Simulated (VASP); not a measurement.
# Ba (Pm-3m) in VASP: further runs

Ba is run at these levels: LDA; tasks: single point, relaxation of cell and atoms.

Everything below comes from runs of VASP 6.6.1. Logs are shortened: lines on timing, memory, paths and dates and some standing lists are left out, and cuts for length are marked.

## 1. The cell of the first run

The structure is cubic, space group Pm-3m (No. 221). The conventional cell has a = 3.041 Å, b = 3.041 Å, c = 3.041 Å, α = 90.00°, β = 90.00°, γ = 90.00°. Within 4.0 Å of Ba (site symmetry m-3m) lie 6 Ba at 3.04 Å.

This isn't the form of Ba at room conditions, which is bcc.

## 2. Single point, LDA

Contents of INCAR:

```
PREC = Accurate
ENCUT = 520
EDIFF = 1E-6
ISMEAR = -1
SIGMA = 0.05
LREAL = False
LASPH = True
NELM = 80
ALGO = Normal
ISIF = 2
LWAVE = False
LCHARG = True
LELF = True
LVHAR = True
NBANDS = 11
```

Contents of KPOINTS:

```
Automatic mesh
0
Gamma
  13 13 13
```

Contents of POSCAR:

```
Ba
1.0
    3.0414762872      0.0000000000      0.0000000000
    0.0000000000      3.0414762872      0.0000000000
    0.0000000000      0.0000000000      3.0414762872
Ba
1
Direct
    0.0000000000      0.0000000000      0.0000000000
```

Potentials or basis: VASP PAW LDA potentials, release 64 (Ba_sv).

Run with:

```
$ cat potpaw_LDA.64/Ba_sv/POTCAR > POTCAR
$ mpirun -np 1 vasp_std > vasp.out
```

OUTCAR:

```text
PREC = Accurate
   ENCUT = 520
   EDIFF = 1E-6
   ISMEAR = -1
   LREAL = False
   LASPH = True
   NELM = 80
   ISIF = 2

 ion  position               nearest neighbor table
   1  0.000  0.000  0.000-

  LATTYP: Found a simple cubic cell.
 ALAT       =     3.0414762872

  Lattice vectors:

 A1 = (   3.0414762872,   0.0000000000,   0.0000000000)
 A2 = (   0.0000000000,   3.0414762872,   0.0000000000)
 A3 = (   0.0000000000,   0.0000000000,   3.0414762872)

Analysis of symmetry for initial positions (statically):
=====================================================================
 Subroutine PRICEL returns:
 Original cell was already a primitive cell.

 Routine SETGRP: Setting up the symmetry group for a
 simple cubic supercell.

 Subroutine GETGRP returns: Found 48 space group operations
 (whereof 48 operations were pure point group operations)
 out of a pool of 48 trial point group operations.

The static configuration has the point symmetry O_h .

Analysis of symmetry for dynamics (positions and initial velocities):
=====================================================================
 Subroutine PRICEL returns:
 Original cell was already a primitive cell.

 Routine SETGRP: Setting up the symmetry group for a
 simple cubic supercell.

 Subroutine GETGRP returns: Found 48 space group operations
 (whereof 48 operations were pure point group operations)
 out of a pool of 48 trial point group operations.

The dynamic configuration has the point symmetry O_h .

 Subroutine INISYM returns: Found 48 space group operations
 (whereof 48 operations are pure point group operations),
 and found     1 'primitive' translations

----------------------------------------------------------------------------------------

                                     Primitive cell

  volume of cell :      28.1354

  direct lattice vectors                    reciprocal lattice vectors
     3.041476287  0.000000000  0.000000000     0.328787702  0.000000000  0.000000000
     0.000000000  3.041476287  0.000000000     0.000000000  0.328787702  0.000000000
     0.000000000  0.000000000  3.041476287     0.000000000  0.000000000  0.328787702

  length of vectors
     3.041476287  3.041476287  3.041476287     0.328787702  0.328787702  0.328787702

  position of ions in fractional coordinates (direct lattice)
     0.000000000  0.000000000  0.000000000

  ion indices of the primitive-cell ions
   primitive index   ion index
                 1           1

----------------------------------------------------------------------------------------

 KPOINTS: Automatic mesh

Automatic generation of k-mesh.
 Grid dimensions read from file:
 generate k-points for:   13   13   13

 Generating k-lattice:

  Cartesian coordinates                     Fractional coordinates (reciprocal lattice)
     0.025291362  0.000000000  0.000000000     0.076923077  0.000000000  0.000000000
     0.000000000  0.025291362  0.000000000     0.000000000  0.076923077  0.000000000
     0.000000000  0.000000000  0.025291362     0.000000000  0.000000000  0.076923077

  Length of vectors
     0.025291362  0.025291362  0.025291362

  Shift w.r.t. Gamma in fractional coordinates (k-lattice)
     0.000000000  0.000000000  0.000000000

 Subroutine IBZKPT returns following result:
 ===========================================

 Found     84 irreducible k-points:

 Following reciprocal coordinates:
            Coordinates               Weight
  0.000000  0.000000  0.000000      1.000000
  0.076923  0.000000  0.000000      6.000000
  0.153846  0.000000  0.000000      6.000000
  0.230769  0.000000  0.000000      6.000000
  0.307692  0.000000  0.000000      6.000000
  0.384615  0.000000  0.000000      6.000000
[... 16 lines left out ...]
  0.307692  0.307692  0.000000     12.000000
  0.384615  0.307692  0.000000     24.000000
 [... further k-points ...]
   k-points           NKPTS =     84   k-points in BZ     NKDIM =     84   number of bands    NBANDS=     11
   number of dos      NEDOS =    301   number of ions     NIONS =      1
   total plane-waves  NPLWV =  13824
   dimension x,y,z NGX =    24 NGY =   24 NGZ =   24
   dimension x,y,z NGXF=    48 NGYF=   48 NGZF=   48
   ions per type =               1
   NGX,Y,Z   is equivalent  to a cutoff of  13.12, 13.12, 13.12 a.u.
   NGXF,Y,Z  is equivalent  to a cutoff of  26.24, 26.24, 26.24 a.u.
 SYSTEM =  unknown system
   PREC   = accura    normal or accurate (medium, high low for compatibility)
   ISTART =      0    job   : 0-new  1-cont  2-samecut
   ICHARG =      2    charge: 1-file 2-atom 10-const
   ISPIN  =      1    spin polarized calculation?
   LNONCOLLINEAR =      F non collinear calculations
   LSORBIT =      F    spin-orbit coupling
   LASPH  =      T    aspherical Exc in radial PAW
   ENCUT  =  520.0 eV  38.22 Ry    6.18 a.u.   5.66  5.66  5.66*2*pi/ulx,y,z
   NELM   =     80;   NELMIN=  2; NELMDL= -5     # of ELM steps
   EDIFF  = 0.1E-05   stopping-criterion for ELM
   LREAL  =      F    real-space projection
   EDIFFG = 0.1E-04   stopping-criterion for IOM
   NSW    =      0    number of steps for IOM
   IBRION =     -1    ionic relax: 0-MD 1-quasi-New 2-CG
   NFREE  =      0    steps in history (QN), initial steepest desc. (CG)
   ISIF   =      2    stress and relaxation
   ISYM   =      2    0-nonsym 1-usesym 2-fastsym
   POTIM  = 0.5000    time-step for ionic-motion
   TEBEG  =    0.0;   TEEND  =   0.0 temperature during run
   PSTRESS=    0.0 pullay stress
   NELECT =      10.0000    total number of electrons
   NUPDOWN=      -1.0000    fix difference up-down
   EMIN   =  10.00;   EMAX   =-10.00  energy-range for DOS
   EFERMI =   0.00;   METHOD = LEGACY
   ISMEAR =    -1;   SIGMA  =   0.05  broadening in eV -4-tet -1-fermi 0-gaus
   EFERMI_NEDOS =   21; number of points for ismear=-14 and -15
   IALGO  =     38    algorithm
   IMIX   =      4    mixing-type and parameters
     AMIX     =   0.40;   BMIX     =  1.00
     AMIX_MAG =   1.60;   BMIX_MAG =  1.00
  volume/ion in A,a.u.               =      28.14       189.87
  Fermi-wavevector in a.u.,A,eV,Ry     =   1.159641  2.191405 18.296683  1.344768
  Thomas-Fermi vector in A             =   2.296232
   LORBIT       =      0    0 simple, 1 ext, 2 COOP (PROOUT), +10 PAW based schemes
   GGA     = CA    functional components
   LHFCALC =     F    Hartree Fock is set to
   AEXX    =    0.0000 exact exchange contribution
   IVDW    =     0    specifies the selected vdW correction
   LEPSILON=     F    determine dielectric tensor
   LRPA    =     F    only Hartree local field effects (RPA)
 non-spin polarized calculation
  energy-cutoff  :      520.00
  volume of cell :       28.14
 maximum number of plane-waves:       772
 NGX is ok and might be reduce to    24

 number of electron      10.0000000 magnetization

 number of electron       9.9999998 magnetization

 Free energy of the ion-electron system (eV)
  ---------------------------------------------------
  ext. energy  EPLUGINS =         0.00000000
  ---------------------------------------------------
  free energy    TOTEN  =        -1.13657431 eV

  energy without entropy =       -1.12751117  energy(sigma->0) =       -1.13204274

 E-fermi :   5.4970     XC(G=0): -10.6606

 val. band max:        5.3995954012   @ k =   0.3077   0.2308   0.2308
 cond. band min:       5.4976913989   @ k =   0.4615   0.0000   0.0000
 fundamental gap:      0.0980959977
 Fermi energy:         5.4970208024

 k-point     1 :       0.0000    0.0000    0.0000
  band No.  band energies     occupation
      1     -24.2078      2.00000
      2      -6.6944      2.00000
      3      -6.6944      2.00000
      4      -6.6944      2.00000
      5       3.6101      2.00000
      6       4.2136      2.00000
      7       4.2136      2.00000
      8      15.6099      0.00000
      9      15.6099      0.00000
     10      15.6099      0.00000
     11      18.9202      0.00000

 k-point     2 :       0.0769    0.0000    0.0000
  band No.  band energies     occupation
      1     -24.1673      2.00000
      2      -7.0711      2.00000
      3      -6.6641      2.00000
      4      -6.6641      2.00000
      5       3.7935      2.00000
      6       4.2733      2.00000
      7       4.6816      2.00000
      8      14.7905      0.00000
      9      14.7905      0.00000
     10      15.6543      0.00000
     11      18.1526      0.00000

 k-point     3 :       0.1538    0.0000    0.0000
  band No.  band energies     occupation
      1     -24.0522      2.00000
      2      -7.9840      2.00000
      3      -6.5787      2.00000
      4      -6.5787      2.00000
      5       4.1044      2.00000
      6       4.4458      2.00000
      7       6.0697      0.00002
      8      13.3379      0.00000
      9      13.3379      0.00000
     10      15.7810      0.00000
     11      16.7454      0.00000

 k-point     4 :       0.2308    0.0000    0.0000
  band No.  band energies     occupation
      1     -23.8821      2.00000
      2      -9.0647      2.00000
      3      -6.4542      2.00000
      4      -6.4542      2.00000
      5       4.5273      2.00000
      6       4.7094      2.00000
      7       7.8459      0.00000
      8      11.9463      0.00000
      9      11.9463      0.00000
     10      15.5804      0.00000
     11      15.9692      0.00000
[... 239 lines left out ...]
 k-point    22 :       0.4615    0.2308    0.0000
  band No.  band energies     occupation
      1     -23.1021      2.00000
      2     -10.8582      2.00000
      3      -8.3270      2.00000
      4      -5.9049      2.00000
      5       4.4604      2.00000
      6       6.3843      0.00000
      7       9.9747      0.00000
      8      10.0849      0.00000
      9      11.9024      0.00000
     10      13.2066      0.00000
     11      17.6814      0.00000

 k-point    23 :       0.3077    0.3077    0.0000
  band No.  band energies     occupation
      1     -23.1801      2.00000
      2      -9.5754      2.00000
      3      -9.5068      2.00000
      4      -5.9560      2.00000
      5       4.4193      2.00000
      6       6.1714      0.00000
      7      11.3514      0.00000
      8      11.3980      0.00000
      9      11.6424      0.00000
     10      11.9055      0.00000
     11      15.8732      0.00000

 k-point    24 :       0.3846    0.3077    0.0000
  band No.  band energies     occupation
      1     -23.0134      2.00000
      2     -10.2683      2.00000
      3      -9.3721      2.00000
      4      -5.8431      2.00000
      5       3.6558      2.00000
      6       6.5259      0.00000
      7      10.7919      0.00000
      8      11.8294      0.00000
      9      11.9461      0.00000
     10      12.4827      0.00000
     11      16.2712      0.00000

 [... further k-points ...]
[... 5 lines left out ...]
  --------------------------------------------------------------------------------------
  -------------------------------------------------------------------------------------
  Total        3.4939373      3.4939373      3.4939373     -0.0000000      0.0000000      0.0000000
  in kB      198.9630309    198.9630309    198.9630309     -0.0000000      0.0000000      0.0000000
  external PRESSURE =     198.9630309 kB  Pullay stress =       0.0000000 kB

 VOLUME and BASIS-vectors are now :
 -----------------------------------------------------------------------------
  energy-cutoff  :      520.00
  volume of cell :       28.14
      direct lattice vectors                 reciprocal lattice vectors
     3.041476287  0.000000000  0.000000000     0.328787702  0.000000000  0.000000000
     0.000000000  3.041476287  0.000000000     0.000000000  0.328787702  0.000000000
     0.000000000  0.000000000  3.041476287     0.000000000  0.000000000  0.328787702

 POSITION                                       TOTAL-FORCE (eV/Angst)
 -----------------------------------------------------------------------------------
      0.00000      0.00000      0.00000         0.000000      0.000000      0.000000
 -----------------------------------------------------------------------------------
    total drift:                               -0.000000      0.000000      0.000000

  FREE ENERGIE OF THE ION-ELECTRON SYSTEM (eV)
  ---------------------------------------------------
  free  energy   TOTEN  =        -1.1365743147 eV

  energy  without entropy=       -1.1275111653  energy(sigma->0) =       -1.13204274
```

It took 12 s on 1 thread of Intel Xeon 8481C, shared host; peak memory 0.14 GiB.

Results:

| Quantity | Value |
| --- | --- |
| Free energy | -1.1366 eV |
| Pressure | 19.9 GPa |
| Band gap on the k mesh | zero (bands 5 and 6 overlap by 2.28 eV) |

Levels at points of the mesh, in eV from the Fermi level:
```tsv
k point	band 2	band 3	band 4	band 5	band 6	band 7	band 8	band 9
(0.00, 0.00, 0.00)	-12.19	-12.19	-12.19	-1.89	-1.28	-1.28	10.11	10.11
```

Caveat: the cell stands under pressure; spin-orbit coupling is left out, which moves the levels of the heavy elements.

## 3. Single point, LDA

Contents of INCAR:

```
SYSTEM = Ba
PREC = Accurate ; ENCUT = 520
EDIFF = 1E-6 ; ISMEAR = -1
SIGMA = 0.05 ; LREAL = .False.
LASPH = .True. ; NELM = 60
ALGO = Normal ; ISIF = 2
LWAVE = .False. ; LCHARG = .True.
LELF = .True. ; LVHAR = .True.
NBANDS = 11
```

Contents of KPOINTS:

```
regular mesh
0
Gamma
  13 13 13
  0 0 0
```

POSCAR is that of step 2.

Potentials or basis: VASP PAW LDA potentials, release 64 (Ba_sv).

Run with:

```
$ cat potpaw_LDA.64/Ba_sv/POTCAR > POTCAR
$ mpirun -np 1 vasp_std > vasp.out
```

OUTCAR:

```text
SYSTEM = Ba
   PREC = Accurate
   ENCUT = 520
   EDIFF = 1E-6
   ISMEAR = -1
   LREAL = .False.
   LASPH = .True.
   NELM = 60
   ISIF = 2

 ion  position               nearest neighbor table
   1  0.000  0.000  0.000-

  LATTYP: Found a simple cubic cell.
 ALAT       =     3.0414762872

  Lattice vectors:

 A1 = (   3.0414762872,   0.0000000000,   0.0000000000)
 A2 = (   0.0000000000,   3.0414762872,   0.0000000000)
 A3 = (   0.0000000000,   0.0000000000,   3.0414762872)

Analysis of symmetry for initial positions (statically):
=====================================================================
 Subroutine PRICEL returns:
 Original cell was already a primitive cell.

 Routine SETGRP: Setting up the symmetry group for a
 simple cubic supercell.

 Subroutine GETGRP returns: Found 48 space group operations
 (whereof 48 operations were pure point group operations)
 out of a pool of 48 trial point group operations.

The static configuration has the point symmetry O_h .

Analysis of symmetry for dynamics (positions and initial velocities):
=====================================================================
[... 161 lines left out ...]
 cond. band min:       5.4976913989   @ k =   0.4615   0.0000   0.0000
 fundamental gap:      0.0980959977
 Fermi energy:         5.4970208024

 k-point     1 :       0.0000    0.0000    0.0000
  band No.  band energies     occupation
      1     -24.2078      2.00000
      2      -6.6944      2.00000
      3      -6.6944      2.00000
      4      -6.6944      2.00000
      5       3.6101      2.00000
      6       4.2136      2.00000
      7       4.2136      2.00000
      8      15.6099      0.00000
      9      15.6099      0.00000
     10      15.6099      0.00000
     11      18.9202      0.00000
[... 309 lines left out ...]
 k-point    24 :       0.3846    0.3077    0.0000
  band No.  band energies     occupation
      1     -23.0134      2.00000
      2     -10.2683      2.00000
      3      -9.3721      2.00000
      4      -5.8431      2.00000
      5       3.6558      2.00000
      6       6.5259      0.00000
      7      10.7919      0.00000
      8      11.8294      0.00000
      9      11.9461      0.00000
     10      12.4827      0.00000
     11      16.2712      0.00000

 [... further k-points ...]
[... 5 lines left out ...]
  --------------------------------------------------------------------------------------
  -------------------------------------------------------------------------------------
  Total        3.4939373      3.4939373      3.4939373     -0.0000000      0.0000000      0.0000000
  in kB      198.9630309    198.9630309    198.9630309     -0.0000000      0.0000000      0.0000000
  external PRESSURE =     198.9630309 kB  Pullay stress =       0.0000000 kB

 VOLUME and BASIS-vectors are now :
 -----------------------------------------------------------------------------
  energy-cutoff  :      520.00
  volume of cell :       28.14
      direct lattice vectors                 reciprocal lattice vectors
     3.041476287  0.000000000  0.000000000     0.328787702  0.000000000  0.000000000
     0.000000000  3.041476287  0.000000000     0.000000000  0.328787702  0.000000000
     0.000000000  0.000000000  3.041476287     0.000000000  0.000000000  0.328787702

 POSITION                                       TOTAL-FORCE (eV/Angst)
 -----------------------------------------------------------------------------------
      0.00000      0.00000      0.00000         0.000000      0.000000      0.000000
 -----------------------------------------------------------------------------------
    total drift:                               -0.000000      0.000000      0.000000

  FREE ENERGIE OF THE ION-ELECTRON SYSTEM (eV)
  ---------------------------------------------------
  free  energy   TOTEN  =        -1.1365743147 eV

  energy  without entropy=       -1.1275111653  energy(sigma->0) =       -1.13204274
```

OSZICAR:

```text
N       E                     dE             d eps       ncg     rms          rms(c)
DAV:   1     0.482038108278E+02    0.48204E+02   -0.52664E+03  1848   0.845E+02
DAV:   2     0.129614299743E+00   -0.48074E+02   -0.46594E+02  2348   0.159E+02
DAV:   3    -0.132026871548E+01   -0.14499E+01   -0.14275E+01  2337   0.246E+01
DAV:   4    -0.134104733546E+01   -0.20779E-01   -0.20766E-01  2189   0.295E+00
DAV:   5    -0.134153447825E+01   -0.48714E-03   -0.48713E-03  2355   0.351E-01    0.987E+00
DAV:   6    -0.119805681922E+01    0.14348E+00   -0.10653E-01  2690   0.231E+00    0.539E+00
DAV:   7    -0.113739547246E+01    0.60661E-01   -0.11827E-01  2831   0.242E+00    0.317E-01
DAV:   8    -0.113656598667E+01    0.82949E-03   -0.20783E-03  2394   0.307E-01    0.859E-02
DAV:   9    -0.113657629173E+01   -0.10305E-04   -0.23030E-05  2606   0.350E-02    0.206E-02
DAV:  10    -0.113657430911E+01    0.19826E-05   -0.33514E-06  2118   0.153E-02    0.790E-04
DAV:  11    -0.113657431469E+01   -0.55783E-08   -0.47479E-08  1161   0.144E-03
   1 F= -.11365743E+01 E0= -.11320427E+01  d E =-.906315E-02
```

stdout:

```text
POSCAR found type information on POSCAR Ba
 POSCAR found :  1 types and       1 ions
 scaLAPACK will be used
 LDA part: xc-table for (Slater(with rela. corr.)+CA(PZ))
 , standard interpolation
 POSCAR, INCAR and KPOINTS ok, starting setup
 FFT: planning ... GRIDC
 FFT: planning ... GRID_SOFT
 FFT: planning ... GRID
 WAVECAR not read
 entering main loop
```

Run time: 11 s. Hardware: 1 thread of Intel Xeon 8481C, shared host; peak memory 0.14 GiB.

Results:

```
Free energy            : -1.1366 eV
Pressure               : 19.9 GPa
Band gap on the k mesh : zero (bands 5 and 6 overlap by 2.28 eV)
```

Caveat: the cell stands under pressure; spin-orbit coupling is left out, which moves the levels of the heavy elements.

[end of part 1 of 2]

The gap in the log of VASP goes by the Fermi energy; the results here count the filled bands.